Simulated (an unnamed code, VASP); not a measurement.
**MgTl: VASP beside the unnamed code**

Contents of INCAR:

```
PREC = Accurate
ENCUT = 520
EDIFF = 1E-8
ISMEAR = -1
SIGMA = 0.05
LREAL = F
LASPH = T
NELM = 80
ALGO = Normal
ISIF = 2
LWAVE = F
LCHARG = F
LEFG = T
NBANDS = 14
```

The input KPOINTS:

```
Automatic mesh
0
Gamma
  9 9 9
```

Contents of POSCAR:

```
MgTl
1.0
    3.6828344329      0.0000000000      0.0000000000
    0.0000000000      3.6828344329      0.0000000000
    0.0000000000      0.0000000000      3.6828344329
Mg Tl
1 1
Direct
    0.0000000000      0.0000000000      0.0000000000
    0.5000000000      0.5000000000      0.5000000000
```

Input for the unnamed code:

```yaml
crystal:
  lattice:
    - [3.6828344329, 0.0, 0.0]
    - [0.0, 3.6828344329, 0.0]
    - [0.0, 0.0, 3.6828344329]
  atoms:
    - { symbol: Mg, position: [0.0, 0.0, 0.0] }
    - { symbol: Tl, position: [0.5, 0.5, 0.5] }
kpoints:
  mp_grid: { grid: [9, 9, 9] }
scf:
  occupations: { method: fermi_dirac, width: 0.05 }
hamiltonian:
  xc: lda
  pseudopotentials: { kind: paw }
output:
  forces: true
  stress: true
  eigenvalues: true
  efg: { contact_densities: true }
```

Change from the starting cell: volume scaled by 1.04, PAW files.

Alike in both runs: task electric field gradients; functional LDA; k mesh 9 × 9 × 9; occupations fermi-dirac, width 0.05 eV; no spin polarisation.

|  | VASP | unnamed code |
| --- | --- | --- |
| version | VASP 6.6.1 | unnamed code |
| potentials or method | VASP PAW LDA potentials, release 64 (Mg, Tl_d) | PAW with the unnamed code's default frozen-core files, scalar-relativistic |
| plane-wave cutoff (eV) | 520 | 420 |
| valence electrons in the cell | 15 | 23 |

The unnamed code gave:

* pressure (GPa): -3.6

Estimate VASP's values.

pressure (GPa): -3.9.

LDA's correlation is that of Perdew and Zunger in VASP and of Perdew and Wang (1992) in the unnamed code. VASP's potentials hold 15 valence electrons a cell and the unnamed code's 23, so a difference there can come from the potentials and not from the codes.

Neither program's run includes spin-orbit coupling.

How long it took:

- unnamed code: 2.7 s of wall time on 1 thread of an Intel Xeon Platinum 8488C (Sapphire Rapids), started by `dft run input.yaml --threads 1 --pin off --max-ram 3072MiB --backend cpu --events-out ev --progress --plain --runs-dir out`.

Each time is that of a single run on a shared host, so it is rough. A time includes anything else that the run computed. The unnamed code was a development build.
